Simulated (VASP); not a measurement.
Here is a VASP 6.6.1 calculation.

Contents of INCAR:

```
PREC = Accurate ; ENCUT = 520
EDIFF = 1E-7 ; ISMEAR = 0
SIGMA = 0.1 ; LREAL = Auto
LASPH = T ; NELM = 80
ALGO = Fast ; ISIF = 2
LWAVE = F ; LCHARG = F
LDIPOL = T ; IDIPOL = 3
DIPOL = 0.5 0.5 0.323 ; GGA = PE
IBRION = 2 ; NSW = 36
EDIFFG = -0.025 ; KPAR = 4
```

File KPOINTS:

```
regular mesh
0
Gamma
  5 4 1
```

Contents of POSCAR:

```
Al16Cl
1.0
    5.7135165838      0.0000000000      0.0000000000
    0.0000000000      8.0801326417      0.0000000000
    0.0000000000      0.0000000000     19.7432787023
Al Cl
16 1
Selective dynamics
Direct
    0.2500000000      0.2500000000      0.2026005944  F F F
    0.2500000000      0.7500000000      0.2026005944  F F F
    0.7500000000      0.2500000000      0.2026005944  F F F
    0.7500000000      0.7500000000      0.2026005944  F F F
    0.0000000000      0.0000000000      0.2749482104  F F F
    0.0000000000      0.5000000000      0.2749482104  F F F
    0.5000000000      0.0000000000      0.2749482104  F F F
    0.5000000000      0.5000000000      0.2749482104  F F F
    0.2500000000      0.2500000000      0.3495466405  F F F
    0.2500000000      0.7500000000      0.3495466405  F F F
    0.7500000000      0.2500000000      0.3495466405  F F F
    0.7500000000      0.7500000000      0.3495466405  F F F
    0.0000000000      0.0000000000      0.4175232912  F F F
    0.0000000000      0.5000000000      0.4175232912  F F F
    0.5000000000      0.0000000000      0.4175232912  F F F
    0.5000000000      0.5000000000      0.4175232912  F F F
    0.2500000000      0.0500000000      0.5040685457  F F T
```

Potentials or basis: VASP PAW PBE potentials, release 64 (Al, Cl).

The run is started by

```bash
$ cat potpaw_PBE.64/Al/POTCAR potpaw_PBE.64/Cl/POTCAR > POTCAR
$ mpirun -np 4 vasp_std > vasp.out
```

Question: What does it give for the energy gained by relaxing?

Answer: 9.6 meV/atom.

Question: Predict the band gap on the k mesh.

Answer: Zero (an odd number of electrons rules out a gap without spin polarisation).

The path:
```csv
step,energy change (eV),largest force on free atoms (eV/Å),pressure (GPa)
1,0.0000,1.6353,-0.68
2,-0.1007,0.9414,-0.81
3,-0.1624,0.0548,-1.00
4,-0.1627,0.0123,-0.99
```

Cost: the PBE relaxation behind this (17 atoms in its input) needed 9.5 min of wall time on 4 MPI ranks of virtual AMD Turin. The host was shared with other jobs.
